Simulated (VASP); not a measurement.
A run of VASP 6.6.1:

The input POSCAR:

```
Si12O23
1.0
   -2.3020000000      3.9871810000      5.2070000000
    4.6040000000      0.0000000000      5.2070000000
    4.6040000000      7.9743620000      0.0000000000
Si O
12 23
Direct
    0.1799155998      0.6367027985      0.9157119954
    0.3810962754      0.7874508727      0.0633333641
    0.2270759437      0.1958710507      0.1752677031
    0.1863771330      0.6448721468      0.4008598602
    0.2675816574      0.8396998867      0.5882762157
    0.2285351778      0.2512944746      0.6704240266
    0.6552869705      0.1650760025      0.1594934168
    0.7918227895      0.3445497859      0.3413655185
    0.7210791051      0.7654611292      0.3946279455
    0.6644548056      0.1412244723      0.6787335995
    0.7823394821      0.3939526246      0.8155863606
    0.8130110799      0.8075921465      0.7999865907
    0.2482440564      0.4136380254      1.0279422999
    0.4564146948     -0.0306132736      0.0659320458
    0.7406521333      0.3360144693      0.1860240213
    0.4157898818      0.1894104254      0.2520965919
    0.0369497385      0.2986773021      0.3196839703
    0.6931121482      0.2302754070      0.9699311884
    0.2849622747      0.4235084378      0.5092415961
    0.1804018754      0.0711978942      0.6297308888
    0.7429191837      0.3404960266      0.6732913237
    0.4148858975      0.1818640545      0.7554190332
    0.0292126975      0.3485526185      0.7987513845
    0.7047422540      0.1658951571      0.4896847014
    0.7870868569      0.9317308884      0.2280536347
    0.6730204183      0.5802757215      0.3551482583
    0.2735930253      0.8249497056      0.4109052345
    0.9372154020      0.6680697910      0.4506901689
    0.5279505321      0.8507087727      0.5275293083
    0.2873966215      0.6270339528      0.2202386412
    1.0112146500      0.8090880195      0.6437792968
    0.6839673329      0.6395033796      0.8152148655
    0.2358516927      0.8285329818      0.9471634987
    0.9242414776      0.7165849100      0.9475299643
    0.3190727794      0.6304253961      0.7384580831
```

The input INCAR.step1:

```
  PREC = Accurate
  ENCUT = 520
  ISMEAR = -1
  SIGMA = 0.05
  LREAL = Auto
  LASPH = T
  NELM = 100
  NBANDS = 116
  NELECT = 188.0
  GGA = PE
  ALGO = Normal
  EDIFF = 1E-4
  LWAVE = T
  LCHARG = F
```

File INCAR.step2:

```
  PREC = Accurate
  ENCUT = 520
  EDIFF = 1E-7
  ISMEAR = -1
  SIGMA = 0.05
  LREAL = Auto
  LASPH = T
  NELM = 100
  ALGO = Normal
  ISIF = 2
  LWAVE = F
  LCHARG = T
  METAGGA = R2SCAN
  LMIXTAU = T
  IVDW = 12
  LELF = T
  LVHAR = T
  NBANDS = 116
  VDW_S6 = 1.0
  VDW_S8 = 0.78981345
  VDW_A1 = 0.49484001
  VDW_A2 = 5.73083694
  NELECT = 188.0
  ISTART = 1
```

Contents of KPOINTS:

```
regular mesh
0
Gamma
  2 2 2
```

Potentials or basis: VASP PAW PBE potentials, release 64 (Si, O).

Launch:

```bash
$ cat potpaw_PBE.64/Si/POTCAR potpaw_PBE.64/O/POTCAR > POTCAR
$ cp INCAR.step1 INCAR
$ mpirun -np 1 vasp_std > vasp.out
$ cp INCAR.step2 INCAR
$ mpirun -np 1 vasp_std > vasp.out
```

Hardware: 1 thread of Intel Xeon 8259CL, with other jobs on the host.

**Question.** How long does it take, and how much memory?

**Answer.** Wall time 79 min on 1 thread of Intel Xeon 8259CL (shared host), peak memory 0.65 GiB. Counts: k points 8.
